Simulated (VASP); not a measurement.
Set up this calculation in VASP 6.6.1, as the native input.

```
Task                   : single point
Functional             : PBE
Potentials or basis    : VASP PAW PBE potentials, release 64 (Te, Pt, S)
Cutoff                 : 520 eV
k mesh                 : 8 × 8 × 8
Occupations            : gaussian, width 0.1 eV
Spin                   : no spin polarisation
Dipole correction      : no
Further INCAR settings : ALGO = Normal; EDIFF = 1e-06; NBANDS = 25
```

The structure of TePtS3 lies in POSCAR:

```
TePtS3
1.0
    4.7124676440      0.0000000000      0.0000000000
    0.0000000000      4.7124676440      0.0000000000
    0.0000000000      0.0000000000      4.7124676440
Te Pt S
1 1 3
Direct
    0.0000000000      0.0000000000      0.0000000000
    0.5000000000      0.5000000000      0.5000000000
    0.5000000000      0.0000000000      0.5000000000
    0.0000000000      0.5000000000      0.5000000000
    0.5000000000      0.5000000000      0.0000000000
```

The cell was generated, and may not be a known phase.

These files were run (other wordings do the same):

INCAR

```
PREC     = Accurate       # precision mode
ENCUT    = 520            # plane-wave cutoff, eV
EDIFF    = 1E-6           # SCF threshold, eV
ISMEAR   = 0              # smearing method
SIGMA    = 0.1            # smearing width, eV
LREAL    = False          # projectors in reciprocal space
LASPH    = True           # aspherical terms in the spheres
NELM     = 80             # most SCF steps
ALGO     = Normal         # electronic algorithm
ISIF     = 2              # what is computed and relaxed
LWAVE    = False          # write WAVECAR
LCHARG   = False          # write CHGCAR
GGA      = PE             # functional
NBANDS   = 25             # bands
```

KPOINTS

```
Automatic mesh
0
Gamma
  8 8 8
```

Potentials or basis: VASP PAW PBE potentials, release 64 (Te, Pt, S).

Run with:

```sh
$ cat potpaw_PBE.64/Te/POTCAR potpaw_PBE.64/Pt/POTCAR potpaw_PBE.64/S/POTCAR > POTCAR
$ mpirun -np 1 vasp_std > vasp.out
```

It gave:

```
Pressure               : -0.2 GPa
Band gap on the k mesh : zero (bands 17 and 18 overlap by 3.57 eV)
```

Caveat: spin-orbit coupling is left out, which moves the levels of the heavy elements.

Wall time 44 s on 1 thread of Intel(R) Xeon(R) Platinum 8488C (Sapphire Rapids), on a shared host, peak memory 0.26 GiB.
